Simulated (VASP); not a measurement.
# Si (Imma) in VASP: single point with PBE

Aim: the single point of Si with PBE.

All numbers are computed with VASP 6.6.1; they aren't measurements. Logs are shortened: lines on timing, memory, paths and dates and some standing lists are left out, and cuts for length are marked.

## Step 1: The cell of the first run

Symmetry: Imma, No. 74, orthorhombic system. The conventional cell has a = 4.590 Å, b = 4.947 Å, c = 2.697 Å, α = 90.00°, β = 90.00°, γ = 90.00°. Si (site symmetry mm2) has 10 Si at 2.48 to 3.36 Å within 3.4 Å.

## Step 2: Single point, PBE

The input, INCAR:

```
  PREC = Accurate
  ENCUT = 500
  EDIFF = 1E-6
  ISMEAR = 0
  SIGMA = 0.1
  LREAL = F
  LASPH = T
  NELM = 120
  ALGO = Normal
  ISIF = 2
  LWAVE = F
  LCHARG = T
  GGA = PE
  LELF = T
  LVHAR = T
  NBANDS = 11
  GGA_COMPAT = F
```

The input, KPOINTS:

```
Automatic mesh
0
Gamma
  8 8 8
```

The input, POSCAR:

```
Si
1.0
   -2.2947974664      2.4733434816      1.3485250374
    2.2947974664     -2.4733434816      1.3485250374
    2.2947974664      2.4733434816     -1.3485250374
Si
2
Direct
    0.1719089123      0.9219089123      0.2500000000
    0.8280910877      0.0780910877      0.7500000000
```

Potentials or basis: VASP PAW PBE potentials, release 64 (Si).

The run is started by

```sh
$ cat potpaw_PBE.64/Si/POTCAR > POTCAR
$ mpirun -np 1 vasp_std > vasp.out
```

OUTCAR:

```text
PREC = Accurate
   ENCUT = 500
   EDIFF = 1E-6
   ISMEAR = 0
   LREAL = F
   LASPH = T
   NELM = 120
   ISIF = 2
   GGA = PE

 ion  position               nearest neighbor table
   1  0.172  0.922  0.250-   2 2.48   2 2.48   2 2.51   2 2.51   2 2.90   2 2.90
   2  0.828  0.078  0.750-   1 2.48   1 2.48   1 2.51   1 2.51   1 2.90   1 2.90

  LATTYP: Found a body centered orthorhombic cell.
 ALAT       =     2.6970500748
 B/A-ratio  =     1.7017092028
 C/A-ratio  =     1.8341101670

  Lattice vectors:

 A1 = (   2.2947974664,  -2.4733434816,   1.3485250374)
 A2 = (  -2.2947974664,  -2.4733434816,  -1.3485250374)
 A3 = (   2.2947974664,   2.4733434816,  -1.3485250374)

Analysis of symmetry for initial positions (statically):
=====================================================================
 Subroutine PRICEL returns:
 Original cell was already a primitive cell.

 Routine SETGRP: Setting up the symmetry group for a
 body centered orthorhombic supercell.

 Subroutine GETGRP returns: Found  8 space group operations
 (whereof  4 operations were pure point group operations)
 out of a pool of  8 trial point group operations.

The static configuration has the point symmetry C_2h.
 The point group associated with its full space group is D_2h.

Analysis of symmetry for dynamics (positions and initial velocities):
=====================================================================
 Subroutine PRICEL returns:
 Original cell was already a primitive cell.

 Routine SETGRP: Setting up the symmetry group for a
 body centered orthorhombic supercell.

 Subroutine GETGRP returns: Found  8 space group operations
 (whereof  4 operations were pure point group operations)
 out of a pool of  8 trial point group operations.

The dynamic configuration has the point symmetry C_2h.
 The point group associated with its full space group is D_2h.

 Subroutine INISYM returns: Found  8 space group operations
 (whereof  4 operations are pure point group operations),
 and found     1 'primitive' translations

----------------------------------------------------------------------------------------

                                     Primitive cell

  volume of cell :      30.6160

  direct lattice vectors                    reciprocal lattice vectors
    -2.294797466  2.473343482  1.348525037     0.000000000  0.202155505  0.370775467
     2.294797466 -2.473343482  1.348525037     0.217884152  0.000000000  0.370775467
     2.294797466  2.473343482 -1.348525037     0.217884152  0.202155505  0.000000000

[... 92 lines left out ...]
   TEBEG  =    0.0;   TEEND  =   0.0 temperature during run
   PSTRESS=    0.0 pullay stress
   NELECT =       8.0000    total number of electrons
   NUPDOWN=      -1.0000    fix difference up-down
   EMIN   =  10.00;   EMAX   =-10.00  energy-range for DOS
   EFERMI =   0.00;   METHOD = LEGACY
   ISMEAR =     0;   SIGMA  =   0.10  broadening in eV -4-tet -1-fermi 0-gaus
   EFERMI_NEDOS =   21; number of points for ismear=-14 and -15
   IALGO  =     38    algorithm
   IMIX   =      4    mixing-type and parameters
     AMIX     =   0.40;   BMIX     =  1.00
     AMIX_MAG =   1.60;   BMIX_MAG =  1.00
  volume/ion in A,a.u.               =      15.31       103.30
  Fermi-wavevector in a.u.,A,eV,Ry     =   1.046620  1.977824 14.903995  1.095413
  Thomas-Fermi vector in A             =   2.181465
   LORBIT       =      0    0 simple, 1 ext, 2 COOP (PROOUT), +10 PAW based schemes
   GGA     = PE    functional components
   LHFCALC =     F    Hartree Fock is set to
   AEXX    =    0.0000 exact exchange contribution
   IVDW    =     0    specifies the selected vdW correction
   LEPSILON=     F    determine dielectric tensor
   LRPA    =     F    only Hartree local field effects (RPA)
 non-spin polarized calculation
 Gauss-broadening in eV      SIGMA  =   0.10
  energy-cutoff  :      500.00
  volume of cell :       30.62
 maximum number of plane-waves:       793
 NGX is ok and might be reduce to    28

 number of electron       8.0000000 magnetization

 Free energy of the ion-electron system (eV)
  ---------------------------------------------------
  ext. energy  EPLUGINS =         0.00000000
  ---------------------------------------------------
  free energy    TOTEN  =       -10.25603219 eV

  energy without entropy =      -10.25183675  energy(sigma->0) =      -10.25393447

 E-fermi :   9.1055     XC(G=0): -10.8885

 val. band max:        9.0593419975   @ k =   0.2500   0.0000  -0.0000
 cond. band min:       9.1557827398   @ k =   0.5000   0.1250  -0.0000
 fundamental gap:      0.0964407424
 Fermi energy:         9.1054928118

 k-point     1 :       0.0000    0.0000    0.0000
  band No.  band energies     occupation
      1      -4.6108      2.00000
      2       6.3925      2.00000
      3       7.2055      2.00000
      4       7.4325      2.00000
      5      10.8378      0.00000
      6      16.3498      0.00000
      7      16.9842      0.00000
      8      18.0063      0.00000
      9      18.0875      0.00000
     10      19.1392      0.00000
     11      21.0333      0.00000
[... 309 lines left out ...]
 k-point    24 :       0.2500    0.3750    0.0000
  band No.  band energies     occupation
      1       1.0698      2.00000
      2       2.1735      2.00000
      3       4.4109      2.00000
      4       7.4687      2.00000
      5       9.1960      0.20038
      6      11.1311      0.00000
      7      14.6983      0.00000
      8      16.9219      0.00000
      9      18.1086      0.00000
     10      19.7047      0.00000
     11      21.1968      0.00000

 [... further k-points ...]

------------------------ aborting loop because EDIFF is reached ----------------------------------------

  FORCE on cell =-STRESS in cart. coord.  units (eV):
  Direction    XX          YY          ZZ          XY          YZ          ZX
  --------------------------------------------------------------------------------------
  -------------------------------------------------------------------------------------
  Total        0.5168693     -0.2848124      0.0339692      0.0000000      0.0000000      0.0000000
  in kB       27.0485220    -14.9046442      1.7776599      0.0000000      0.0000000      0.0000000
  external PRESSURE =       4.6405126 kB  Pullay stress =       0.0000000 kB

 VOLUME and BASIS-vectors are now :
 -----------------------------------------------------------------------------
  energy-cutoff  :      500.00
  volume of cell :       30.62
      direct lattice vectors                 reciprocal lattice vectors
    -2.294797466  2.473343482  1.348525037     0.000000000  0.202155505  0.370775467
     2.294797466 -2.473343482  1.348525037     0.217884152  0.000000000  0.370775467
     2.294797466  2.473343482 -1.348525037     0.217884152  0.202155505  0.000000000

 POSITION                                       TOTAL-FORCE (eV/Angst)
 -----------------------------------------------------------------------------------
      2.29480     -1.23667      1.13791         0.000000     -0.000000      0.050008
      0.00000      3.71002      0.21062        -0.000000      0.000000     -0.050008
 -----------------------------------------------------------------------------------
    total drift:                                0.000000      0.000000     -0.000000

  FREE ENERGIE OF THE ION-ELECTRON SYSTEM (eV)
  ---------------------------------------------------
  free  energy   TOTEN  =       -10.2560321851 eV

  energy  without entropy=      -10.2518367543  energy(sigma->0) =      -10.25393447
```

Wall time 25 s (1 thread of Intel Xeon (Emerald Rapids), shared host); peak memory 0.16 GiB.

Results:

```yaml
Free_energy: -10.2560 eV
Pressure: 0.5 GPa
Largest_force: 0.050 eV/Å
Band_gap_on_the_k_mesh: zero (bands 4 and 5 overlap by 6.35 eV)
```

Forces on the atoms (eV/Å):
```
Si   0.000  0.000  0.050
Si   0.000  0.000 -0.050
```

Stress tensor (GPa, compression positive):
```
 2.70  0.00  0.00
 0.00 -1.49  0.00
 0.00  0.00  0.18
```

The gap in the log of VASP goes by the Fermi energy; the results here count the filled bands.